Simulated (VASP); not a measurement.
# FeO in VASP: settings compared

The runs below take FeO through single point, with PBEsol, PBE, LDA, r2SCAN.

Program: VASP 6.6.1. These are calculated values, not measurements. Logs are shortened: lines on timing, memory, paths and dates and some standing lists are left out, and cuts for length are marked.

## Step 1: The cell of the first run

The structure is tetragonal, space group P4_2/mmc (No. 131). Conventional cell: a = 3.046 Å, b = 3.046 Å, c = 5.464 Å, α = 90.00°, β = 90.00°, γ = 90.00°. Within 2.7 Å of Fe (site symmetry mmm) lie 4 O at 2.05 Å. O (site symmetry -4m2) has 4 Fe at 2.05 Å and 2 O at 2.73 Å within 2.8 Å.

## Step 2: Single point, PBEsol, non-collinear spin, typed start

Input file INCAR:

```
PREC     = Accurate       # precision mode
ENCUT    = 800            # plane-wave cutoff, eV
EDIFF    = 1E-6           # SCF threshold, eV
ISMEAR   = -1             # smearing method
SIGMA    = 0.05           # smearing width, eV
LREAL    = False          # projectors in reciprocal space
LASPH    = True           # aspherical terms in the spheres
NELM     = 300            # most SCF steps
ALGO     = All            # electronic algorithm
ISIF     = 2              # what is computed and relaxed
LWAVE    = False          # write WAVECAR
LCHARG   = True           # write CHGCAR
LNONCOLLINEAR= True           # non-collinear magnetism
MAGMOM   = 2.19 1.257 0.899 -0.041 -0.008 -0.028 0 0 0 0 0 0 # initial moments
LORBIT   = 11             # projections on sites
LMAXMIX  = 4              # l up to which the mixer works
GGA      = PS             # functional
LVHAR    = True         
NBANDS   = 42             # bands
GGA_COMPAT= False        
ISEARCH  = 1            
KPAR     = 4
```

Input file KPOINTS:

```
Automatic mesh
0
Gamma
  6 6 4
```

Input file POSCAR:

```
FeO
1.0
    3.0458920022      0.0000000000      0.0000000000
    0.0000000000      3.0458920022      0.0000000000
    0.0000000000      0.0000000000      5.4642115070
Fe O
2 2
Direct
    0.5000000000      0.0000000000      0.5000000000
    0.0000000000      0.5000000000      0.0000000000
    0.5000000000      0.5000000000      0.2500000000
    0.5000000000      0.5000000000      0.7500000000
```

Potentials or basis: VASP PAW PBE potentials, release 64 (Fe, O).

On the command line:

```
$ cat potpaw_PBE.64/Fe/POTCAR potpaw_PBE.64/O/POTCAR > POTCAR
$ mpirun -np 4 vasp_ncl > vasp.out
```

OUTCAR:

```text
PREC = Accurate
   ENCUT = 800
   EDIFF = 1E-6
   ISMEAR = -1
   LREAL = False
   LASPH = True
   NELM = 300
   ISIF = 2
   LNONCOLLINEAR = True
   LORBIT = 11
   GGA = PS

 ion  position               nearest neighbor table
   1  0.500  0.000  0.500-   3 2.05   4 2.05   3 2.05   4 2.05
   2  0.000  0.500  0.000-   3 2.05   4 2.05   3 2.05   4 2.05
   3  0.500  0.500  0.250-   1 2.05   2 2.05   1 2.05   2 2.05
   4  0.500  0.500  0.750-   1 2.05   2 2.05   1 2.05   2 2.05

  LATTYP: Found a simple tetragonal cell.
 ALAT       =     3.0458920022
 C/A-ratio  =     1.7939610147

  Lattice vectors:

 A1 = (   3.0458920022,   0.0000000000,   0.0000000000)
 A2 = (   0.0000000000,   3.0458920022,   0.0000000000)
 A3 = (   0.0000000000,   0.0000000000,   5.4642115070)

Analysis of symmetry for initial positions (statically):
=====================================================================
 Subroutine PRICEL returns:
 Original cell was already a primitive cell.

 Routine SETGRP: Setting up the symmetry group for a
 simple tetragonal supercell.

 Subroutine GETGRP returns: Found 16 space group operations
 (whereof  8 operations were pure point group operations)
 out of a pool of 16 trial point group operations.

The static configuration has the point symmetry D_2h.
 The point group associated with its full space group is D_4h.

Analysis of symmetry for dynamics (positions and initial velocities):
=====================================================================
 Subroutine PRICEL returns:
 Original cell was already a primitive cell.

 Routine SETGRP: Setting up the symmetry group for a
 simple tetragonal supercell.

 Subroutine GETGRP returns: Found 16 space group operations
 (whereof  8 operations were pure point group operations)
 out of a pool of 16 trial point group operations.

The dynamic configuration has the point symmetry D_2h.
 The point group associated with its full space group is D_4h.

Analysis of structural, dynamic, and magnetic symmetry:
=====================================================================
 Subroutine PRICEL returns:
 Original cell was already a primitive cell.

 Routine SETGRP: Setting up the symmetry group for a
 simple tetragonal supercell.

 Subroutine GETGRP returns: Found  2 space group operations
 (whereof  2 operations were pure point group operations)
 out of a pool of 16 trial point group operations.

The overall configuration has the point symmetry S_2 .

 Subroutine INISYM returns: Found  2 space group operations
 (whereof  2 operations are pure point group operations),
 and found     1 'primitive' translations

----------------------------------------------------------------------------------------

                                     Primitive cell

  volume of cell :      50.6940

  direct lattice vectors                    reciprocal lattice vectors
     3.045892002  0.000000000  0.000000000     0.328311050  0.000000000  0.000000000
     0.000000000  3.045892002  0.000000000     0.000000000  0.328311050  0.000000000
     0.000000000  0.000000000  5.464211507     0.000000000  0.000000000  0.183009021

  length of vectors
     3.045892002  3.045892002  5.464211507     0.328311050  0.328311050  0.183009021

  position of ions in fractional coordinates (direct lattice)
     0.500000000  0.000000000  0.500000000
     0.000000000  0.500000000  0.000000000
     0.500000000  0.500000000  0.250000000
     0.500000000  0.500000000  0.750000000

  ion indices of the primitive-cell ions
   primitive index   ion index
                 1           1
                 2           2
                 3           3
                 4           4

----------------------------------------------------------------------------------------
[... 49 lines left out ...]
  0.000000  0.166667  0.250000      2.000000
 -0.166667  0.000000  0.250000      2.000000
 [... further k-points ...]
   k-points           NKPTS =     76   k-points in BZ     NKDIM =     76   number of bands    NBANDS=     42
   number of dos      NEDOS =    301   number of ions     NIONS =      4
   total plane-waves  NPLWV =  39200
   dimension x,y,z NGX =    28 NGY =   28 NGZ =   50
   dimension x,y,z NGXF=    56 NGYF=   56 NGZF=  100
   ions per type =               2   2
   NGX,Y,Z   is equivalent  to a cutoff of  15.28, 15.28, 15.21 a.u.
   NGXF,Y,Z  is equivalent  to a cutoff of  30.57, 30.57, 30.42 a.u.
 SYSTEM =  unknown system
   PREC   = accura    normal or accurate (medium, high low for compatibility)
   ISTART =      0    job   : 0-new  1-cont  2-samecut
   ICHARG =      2    charge: 1-file 2-atom 10-const
   ISPIN  =      1    spin polarized calculation?
   LNONCOLLINEAR =      T non collinear calculations
   LSORBIT =      F    spin-orbit coupling
   LASPH  =      T    aspherical Exc in radial PAW
   ENCUT  =  800.0 eV  58.80 Ry    7.67 a.u.   7.02  7.02 12.60*2*pi/ulx,y,z
   NELM   =    300;   NELMIN=  2; NELMDL= -5     # of ELM steps
   EDIFF  = 0.1E-05   stopping-criterion for ELM
   LREAL  =      F    real-space projection
   EDIFFG = 0.1E-04   stopping-criterion for IOM
   NSW    =      0    number of steps for IOM
   IBRION =     -1    ionic relax: 0-MD 1-quasi-New 2-CG
   NFREE  =      0    steps in history (QN), initial steepest desc. (CG)
   ISIF   =      2    stress and relaxation
   ISYM   =      2    0-nonsym 1-usesym 2-fastsym
   POTIM  = 0.5000    time-step for ionic-motion
   TEBEG  =    0.0;   TEEND  =   0.0 temperature during run
   PSTRESS=    0.0 pullay stress
   NELECT =      28.0000    total number of electrons
   NUPDOWN=      -1.0000    fix difference up-down
   EMIN   =  10.00;   EMAX   =-10.00  energy-range for DOS
   EFERMI =   0.00;   METHOD = LEGACY
   ISMEAR =    -1;   SIGMA  =   0.05  broadening in eV -4-tet -1-fermi 0-gaus
   EFERMI_NEDOS =   21; number of points for ismear=-14 and -15
   IALGO  =     58    algorithm
   IMIX   =      4    mixing-type and parameters
     AMIX     =   0.40;   BMIX     =  1.00
     AMIX_MAG =   1.60;   BMIX_MAG =  1.00
  volume/ion in A,a.u.               =      12.67        85.52
  Fermi-wavevector in a.u.,A,eV,Ry     =   1.343204  2.538288 24.547594  1.804197
  Thomas-Fermi vector in A             =   2.471297
   LORBIT       =     11    0 simple, 1 ext, 2 COOP (PROOUT), +10 PAW based schemes
   GGA     = PS    functional components
   LHFCALC =     F    Hartree Fock is set to
   AEXX    =    0.0000 exact exchange contribution
   IVDW    =     0    specifies the selected vdW correction
   LEPSILON=     F    determine dielectric tensor
   LRPA    =     F    only Hartree local field effects (RPA)
  energy-cutoff  :      800.00
  volume of cell :       50.69
 maximum number of plane-waves:      5248
   NGX = 15   NGY = 15   NGZ = 25

 number of electron      28.0000005 magnetization       0.7187403      0.6951713      0.0866713

 number of electron      28.0000005 magnetization      -0.0000044     -0.0044156      0.0033853

 number of electron      28.0000005 magnetization       0.0041614     -0.0297893      0.0256539

 Free energy of the ion-electron system (eV)
  ---------------------------------------------------
  ext. energy  EPLUGINS =         0.00000000
  ---------------------------------------------------
  free energy    TOTEN  =       -31.50812545 eV

  energy without entropy =      -31.45958944  energy(sigma->0) =      -31.48385744

 E-fermi :   3.6300     XC(G=0): -11.0050

 val. band max:        3.6302132287   @ k =   0.0000   0.0000   0.5000
 cond. band min:       3.6301534685   @ k =   0.0000   0.0000   0.5000
 fundamental gap:     -0.0000597602
 Fermi energy:         3.6299842192

 k-point     1 :       0.0000    0.0000    0.0000
  band No.  band energies     occupation
      1     -15.9897      1.00000
      2     -15.9803      1.00000
      3     -14.9960      1.00000
      4     -14.9864      1.00000
      5      -4.2887      1.00000
      6      -4.2826      1.00000
[... 1021 lines left out ...]
     39       8.1802      0.00000
     40       8.2465      0.00000

 [... further k-points ...]

 [bands above 40 left out]

------------------------ aborting loop because EDIFF is reached ----------------------------------------

  FORCE on cell =-STRESS in cart. coord.  units (eV):
  Direction    XX          YY          ZZ          XY          YZ          ZX
  --------------------------------------------------------------------------------------
  -------------------------------------------------------------------------------------
  Total       -5.2732911     -5.2618783     -6.6141362     -0.0000347     -0.0001248     -0.0001110
  in kB     -166.6617067   -166.3010071   -209.0389488     -0.0010968     -0.0039455     -0.0035094
  external PRESSURE =    -180.6672209 kB  Pullay stress =       0.0000000 kB

 VOLUME and BASIS-vectors are now :
 -----------------------------------------------------------------------------
  energy-cutoff  :      800.00
  volume of cell :       50.69
      direct lattice vectors                 reciprocal lattice vectors
     3.045892002  0.000000000  0.000000000     0.328311050  0.000000000  0.000000000
     0.000000000  3.045892002  0.000000000     0.000000000  0.328311050  0.000000000
     0.000000000  0.000000000  5.464211507     0.000000000  0.000000000  0.183009021

 POSITION                                       TOTAL-FORCE (eV/Angst)
 -----------------------------------------------------------------------------------
      1.52295      0.00000      2.73211         0.000000      0.000000      0.000000
      0.00000      1.52295      0.00000         0.000000      0.000000      0.000000
      1.52295      1.52295      1.36605         0.000164      0.000081      0.000942
      1.52295      1.52295      4.09816        -0.000164     -0.000081     -0.000942
 -----------------------------------------------------------------------------------
    total drift:                                0.000000      0.000000      0.000000

  FREE ENERGIE OF THE ION-ELECTRON SYSTEM (eV)
  ---------------------------------------------------
  free  energy   TOTEN  =       -31.5081254455 eV

  energy  without entropy=      -31.4595907537  energy(sigma->0) =      -31.48385810

 total charge

# of ion       s       p       d       tot
------------------------------------------
    1        0.342   0.363   6.024   6.729
    2        0.343   0.363   6.023   6.729
    3        1.555   3.384   0.000   4.939
    4        1.555   3.384   0.000   4.939
--------------------------------------------------
tot          3.794   7.493  12.047  23.335

 magnetization (x)

# of ion       s       p       d       tot
------------------------------------------
    1        0.007   0.004   2.730   2.741
    2       -0.006  -0.004  -2.727  -2.737
    3        0.000  -0.000   0.000  -0.000
    4        0.000  -0.000   0.000  -0.000
--------------------------------------------------
tot          0.000  -0.000   0.003   0.003

 magnetization (y)

# of ion       s       p       d       tot
------------------------------------------
    1        0.003   0.002   1.352   1.357
    2       -0.003  -0.002  -1.381  -1.386
    3       -0.000  -0.000   0.000  -0.000
    4       -0.000  -0.000   0.000  -0.000
--------------------------------------------------
tot         -0.000  -0.000  -0.029  -0.030

 magnetization (z)

# of ion       s       p       d       tot
------------------------------------------
    1        0.003   0.002   1.280   1.285
    2       -0.003  -0.002  -1.256  -1.260
    3        0.000  -0.000   0.000  -0.000
    4        0.000  -0.000   0.000  -0.000
--------------------------------------------------
tot          0.001   0.000   0.024   0.025
```

Wall time 16 min (4 MPI ranks of Intel Xeon Platinum 8259CL at 2.50GHz (Skylake/Cascade Lake), shared host); peak memory 1.1 GiB.

What came out:

```
Free energy                                           : -31.5081 eV
Pressure                                              : -18.1 GPa
Band gap on the k mesh                                : zero (bands 28 and 29 overlap by 0.27 eV)
Net moment                                            : 0.04 μB per cell
Valence electrons inside the program's atomic spheres : Fe 6.73; O 4.94
```

Moments on the atoms (μB; x, y, z):
```
Fe   2.74  1.36  1.28
Fe  -2.74 -1.39 -1.26
O    0.00  0.00  0.00
O    0.00  0.00  0.00
```

Caveat: the cell stands under tension; the PAW data sets were made with another functional, which shifts forces and pressure a little; semilocal functionals often make such compounds metallic where correlation or magnetic order opens a gap, which also shifts bond lengths. With open d or f shells a metallic result of PBEsol can be an artefact of self-interaction; +U or a hybrid may open a gap.

[end of part 1 of 3]
